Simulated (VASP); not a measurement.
# V (Im-3m) in VASP: a series of runs

Runs on V. Level: PBE. Tasks: single point.

Everything below comes from runs of VASP 6.6.1. Logs are shortened: lines on timing, memory, paths and dates and some standing lists are left out, and cuts for length are marked.

### 1 The cell of the first run

It takes space group Im-3m (No. 229, cubic). Conventional cell: a = 2.957 Å, b = 2.957 Å, c = 2.957 Å, α = 90.00°, β = 90.00°, γ = 90.00°. Within 3.4 Å of V (site symmetry m-3m) lie 14 V at 2.56 to 2.96 Å.

### 2 Single point, PBE

INCAR

```
SYSTEM = V
ALGO     = Normal         ! electronic algorithm
EDIFF    = 1E-6           ! SCF threshold, eV
ENCUT    = 500            ! plane-wave cutoff, eV
GGA      = PE             ! functional
GGA_COMPAT= .FALSE.      
ISIF     = 2              ! what is computed and relaxed
ISMEAR   = -1             ! smearing method
LASPH    = .TRUE.         ! aspherical terms in the spheres
LCHARG   = .TRUE.         ! write CHGCAR
LELF     = .TRUE.         ! ELF
LREAL    = .FALSE.        ! projectors in reciprocal space
LVHAR    = .TRUE.       
LWAVE    = .FALSE.        ! write WAVECAR
NBANDS   = 12             ! bands
NELM     = 120            ! most SCF steps
PREC     = Accurate       ! precision mode
SIGMA    = 0.06122561905347299 ! smearing width, eV
```

KPOINTS

```
k-points
0
G
  26 26 26
  0 0 0
```

POSCAR

```
V
1.0
   -1.4782671535      1.4782671535      1.4782671535
    1.4782671535     -1.4782671535      1.4782671535
    1.4782671535      1.4782671535     -1.4782671535
V
1
Direct
    0.0000000000      0.0000000000      0.0000000000
```

Potentials or basis: VASP PAW PBE potentials, release 64 (V_sv).

Launch:

```sh
$ cat potpaw_PBE.64/V_sv/POTCAR > POTCAR
$ mpirun -np 1 vasp_std > vasp.out
```

OUTCAR:

```text
SYSTEM = V
   EDIFF = 1E-6
   ENCUT = 500
   GGA = PE
   ISIF = 2
   ISMEAR = -1
   LASPH = .TRUE.
   LREAL = .FALSE.
   NELM = 120
   PREC = Accurate

 ion  position               nearest neighbor table
   1  0.000  0.000  0.000-

  LATTYP: Found a body centered cubic cell.
 ALAT       =     2.9565343070

  Lattice vectors:

 A1 = (  -1.4782671535,   1.4782671535,   1.4782671535)
 A2 = (   1.4782671535,  -1.4782671535,   1.4782671535)
 A3 = (   1.4782671535,   1.4782671535,  -1.4782671535)

Analysis of symmetry for initial positions (statically):
=====================================================================
 Subroutine PRICEL returns:
 Original cell was already a primitive cell.

 Routine SETGRP: Setting up the symmetry group for a
 body centered cubic supercell.

 Subroutine GETGRP returns: Found 48 space group operations
 (whereof 48 operations were pure point group operations)
 out of a pool of 48 trial point group operations.

The static configuration has the point symmetry O_h .

Analysis of symmetry for dynamics (positions and initial velocities):
=====================================================================
 Subroutine PRICEL returns:
 Original cell was already a primitive cell.

 Routine SETGRP: Setting up the symmetry group for a
 body centered cubic supercell.

 Subroutine GETGRP returns: Found 48 space group operations
 (whereof 48 operations were pure point group operations)
 out of a pool of 48 trial point group operations.

The dynamic configuration has the point symmetry O_h .

 Subroutine INISYM returns: Found 48 space group operations
 (whereof 48 operations are pure point group operations),
 and found     1 'primitive' translations

----------------------------------------------------------------------------------------

                                     Primitive cell

  volume of cell :      12.9217

  direct lattice vectors                    reciprocal lattice vectors
    -1.478267154  1.478267154  1.478267154     0.000000000  0.338233856  0.338233856
     1.478267154 -1.478267154  1.478267154     0.338233856  0.000000000  0.338233856
     1.478267154  1.478267154 -1.478267154     0.338233856  0.338233856  0.000000000

  length of vectors
     2.560433817  2.560433817  2.560433817     0.478334907  0.478334907  0.478334907

[... 82 lines left out ...]
   IBRION =     -1    ionic relax: 0-MD 1-quasi-New 2-CG
   NFREE  =      0    steps in history (QN), initial steepest desc. (CG)
   ISIF   =      2    stress and relaxation
   ISYM   =      2    0-nonsym 1-usesym 2-fastsym
   POTIM  = 0.5000    time-step for ionic-motion
   TEBEG  =    0.0;   TEEND  =   0.0 temperature during run
   PSTRESS=    0.0 pullay stress
   NELECT =      13.0000    total number of electrons
   NUPDOWN=      -1.0000    fix difference up-down
   EMIN   =  10.00;   EMAX   =-10.00  energy-range for DOS
   EFERMI =   0.00;   METHOD = LEGACY
   ISMEAR =    -1;   SIGMA  =   0.06  broadening in eV -4-tet -1-fermi 0-gaus
   EFERMI_NEDOS =   21; number of points for ismear=-14 and -15
   IALGO  =     38    algorithm
   IMIX   =      4    mixing-type and parameters
     AMIX     =   0.40;   BMIX     =  1.00
     AMIX_MAG =   1.60;   BMIX_MAG =  1.00
  volume/ion in A,a.u.               =      12.92        87.20
  Fermi-wavevector in a.u.,A,eV,Ry     =   1.640400  3.099906 36.612071  2.690911
  Thomas-Fermi vector in A             =   2.731044
   LORBIT       =      0    0 simple, 1 ext, 2 COOP (PROOUT), +10 PAW based schemes
   GGA     = PE    functional components
   LHFCALC =     F    Hartree Fock is set to
   AEXX    =    0.0000 exact exchange contribution
   IVDW    =     0    specifies the selected vdW correction
   LEPSILON=     F    determine dielectric tensor
   LRPA    =     F    only Hartree local field effects (RPA)
 non-spin polarized calculation
  energy-cutoff  :      500.00
  volume of cell :       12.92
 maximum number of plane-waves:       370
   NGX =  9   NGY =  9   NGZ =  9

 number of electron      13.0000003 magnetization

 Free energy of the ion-electron system (eV)
  ---------------------------------------------------
  ext. energy  EPLUGINS =         0.00000000
  ---------------------------------------------------
  free energy    TOTEN  =        -8.98832517 eV

  energy without entropy =       -8.96719856  energy(sigma->0) =       -8.97776186

 E-fermi :  10.2420     XC(G=0): -13.1312

 val. band max:       10.2403315353   @ k =   0.1538   0.0769   0.0000
 cond. band min:      10.2452489886   @ k =  -0.1538   0.1923   0.0385
 fundamental gap:      0.0049174533
 Fermi energy:        10.2419612221

 k-point     1 :       0.0000    0.0000    0.0000
  band No.  band energies     occupation
      1     -53.4370      2.00000
      2     -26.6662      2.00000
      3     -26.6662      2.00000
      4     -26.6662      2.00000
      5       3.5617      2.00000
      6      10.6548      0.00235
      7      10.6548      0.00235
      8      10.6548      0.00235
      9      12.7716      0.00000
     10      12.7716      0.00000
     11      31.0485      0.00000
     12      31.0485      0.00000
[... 331 lines left out ...]
 k-point    24 :       0.3846    0.0385    0.0000
  band No.  band energies     occupation
      1     -53.2240      2.00000
      2     -27.6003      2.00000
      3     -26.9595      2.00000
      4     -26.6804      2.00000
      5       6.9403      2.00000
      6       9.1564      2.00000
      7      11.0975      0.00000
      8      12.7373      0.00000
      9      13.1482      0.00000
     10      14.2100      0.00000
     11      22.2389      0.00000
     12      26.8730      0.00000

 [... further k-points ...]

------------------------ aborting loop because EDIFF is reached ----------------------------------------

  FORCE on cell =-STRESS in cart. coord.  units (eV):
  Direction    XX          YY          ZZ          XY          YZ          ZX
  --------------------------------------------------------------------------------------
  -------------------------------------------------------------------------------------
  Total        0.6653957      0.6653957      0.6653957      0.0000000     -0.0000000      0.0000000
  in kB       82.5033892     82.5033892     82.5033892      0.0000000     -0.0000000      0.0000000
  external PRESSURE =      82.5033892 kB  Pullay stress =       0.0000000 kB

 VOLUME and BASIS-vectors are now :
 -----------------------------------------------------------------------------
  energy-cutoff  :      500.00
  volume of cell :       12.92
      direct lattice vectors                 reciprocal lattice vectors
    -1.478267154  1.478267154  1.478267154     0.000000000  0.338233856  0.338233856
     1.478267154 -1.478267154  1.478267154     0.338233856  0.000000000  0.338233856
     1.478267154  1.478267154 -1.478267154     0.338233856  0.338233856  0.000000000

 POSITION                                       TOTAL-FORCE (eV/Angst)
 -----------------------------------------------------------------------------------
      0.00000      0.00000      0.00000         0.000000     -0.000000      0.000000
 -----------------------------------------------------------------------------------
    total drift:                                0.000000     -0.000000      0.000000

  FREE ENERGIE OF THE ION-ELECTRON SYSTEM (eV)
  ---------------------------------------------------
  free  energy   TOTEN  =        -8.9883251693 eV

  energy  without entropy=       -8.9671985565  energy(sigma->0) =       -8.97776186
```

stdout:

```text
POSCAR found type information on POSCAR V
 POSCAR found :  1 types and       1 ions
 scaLAPACK will be used
 LDA part: xc-table for (Slater+PW92), standard interpolation
 POSCAR, INCAR and KPOINTS ok, starting setup
 FFT: planning ... GRIDC
 FFT: planning ... GRID_SOFT
 FFT: planning ... GRID
 WAVECAR not read
 entering main loop
```

Run time: 43 s. Hardware: 1 thread of Intel Xeon 8481C, shared host; peak memory 0.19 GiB.

What came out:

| Property | Result |
| --- | --- |
| Free energy | -8.9883 eV |
| Pressure | 8.3 GPa |
| Band gap on the k mesh | zero (an odd number of electrons rules out a gap without spin polarisation) |

Levels at points of the mesh, in eV from the Fermi level:
| k point | band 4 | band 5 | band 6 | band 7 | band 8 | band 9 | band 10 | band 11 |
| --- | --- | --- | --- | --- | --- | --- | --- | --- |
| (0.00, 0.00, 0.00) | -36.91 | -6.68 | 0.41 | 0.41 | 0.41 | 2.53 | 2.53 | 20.81 |
| (0.50, 0.00, 0.00) | -36.92 | -3.32 | -1.22 | 1.79 | 2.54 | 2.92 | 4.34 | 10.69 |
| (0.50, 0.50, 0.50) | -37.60 | -3.20 | -3.20 | 3.92 | 3.92 | 3.92 | 10.60 | 10.60 |

Caveat: the cell stands under pressure.

### 3 Single point, PBE

This run uses another cell than the first one, of 13.19 Å³/atom.

INCAR

```
SYSTEM = V
  PREC = Accurate
  ENCUT = 500
  EDIFF = 1E-6
  ISMEAR = -1
  SIGMA = 0.06122561905347299
  LREAL = .FALSE.
  LASPH = .TRUE.
  NELM = 120
  ALGO = Normal
  ISIF = 2
  LWAVE = .FALSE.
  LCHARG = .FALSE.
  GGA = PE
  NBANDS = 12
  GGA_COMPAT = .FALSE.
```

KPOINTS

```
regular mesh
0
G
  26 26 26
  0 0 0
```

POSCAR

```
V
1.0
   -1.4884624216      1.4884624216      1.4884624216
    1.4884624216     -1.4884624216      1.4884624216
    1.4884624216      1.4884624216     -1.4884624216
V
1
Direct
    0.0000000000      0.0000000000      0.0000000000
```

Potentials or basis: VASP PAW PBE potentials, release 64 (V_sv).

Launch:

```sh
$ cat potpaw_PBE.64/V_sv/POTCAR > POTCAR
$ mpirun -np 1 vasp_std > vasp.out
```

It used 46 s of CPU time on 1 thread of Intel(R) Xeon(R) Processor (Emerald Rapids), on a shared host.

It converged, with:

| Item | Value |
| --- | --- |
| Free energy | -8.9989 eV |
| Pressure | 4.0 GPa |
| Band gap on the k mesh | zero (an odd number of electrons rules out a gap without spin polarisation) |

Levels at points of the mesh, in eV from the Fermi level:
```tsv
k point	band 4	band 5	band 6	band 7	band 8	band 9	band 10	band 11
(0.00, 0.00, 0.00)	-36.97	-6.64	0.41	0.41	0.41	2.47	2.47	20.65
(0.50, 0.00, 0.00)	-36.98	-3.25	-1.18	1.71	2.48	2.85	4.22	10.43
(0.50, 0.50, 0.50)	-37.62	-3.10	-3.10	3.82	3.82	3.82	10.40	10.40
```

Caveat: the cell stands under pressure.

### 4 Single point, PBE

This run uses another cell than the first one, of 13.19 Å³/atom.

INCAR

```
ALGO = Normal
EDIFF = 1E-6
ENCUT = 500
GGA = PE
GGA_COMPAT = F
ISIF = 2
ISMEAR = -1
LASPH = T
LCHARG = T
LELF = T
LREAL = F
LVHAR = T
LWAVE = F
NBANDS = 12
NELM = 120
PREC = Accurate
SIGMA = 0.06122561905347299
```

KPOINTS

```
k-points
0
Gamma
  26 26 26
```

POSCAR is that of step 3.

Launch:

```sh
$ cat potpaw_PBE.64/V_sv/POTCAR > POTCAR
$ mpirun -np 1 vasp_std > vasp.out
```

It took 38 s on 1 thread of Intel Xeon 8481C, shared host; peak memory 0.19 GiB.

Results (log left out):

- Free energy: -8.9989 eV
- Pressure: 4.0 GPa
- Band gap on the k mesh: zero (an odd number of electrons rules out a gap without spin polarisation)

Levels at points of the mesh, in eV from the Fermi level:
| k point | band 4 | band 5 | band 6 | band 7 | band 8 | band 9 | band 10 | band 11 |
| --- | --- | --- | --- | --- | --- | --- | --- | --- |
| (0.00, 0.00, 0.00) | -36.97 | -6.64 | 0.41 | 0.41 | 0.41 | 2.47 | 2.47 | 20.65 |
| (0.50, 0.00, 0.00) | -36.98 | -3.25 | -1.18 | 1.71 | 2.48 | 2.85 | 4.22 | 10.43 |
| (0.50, 0.50, 0.50) | -37.62 | -3.10 | -3.10 | 3.82 | 3.82 | 3.82 | 10.40 | 10.40 |

Caveat: the cell stands under pressure.
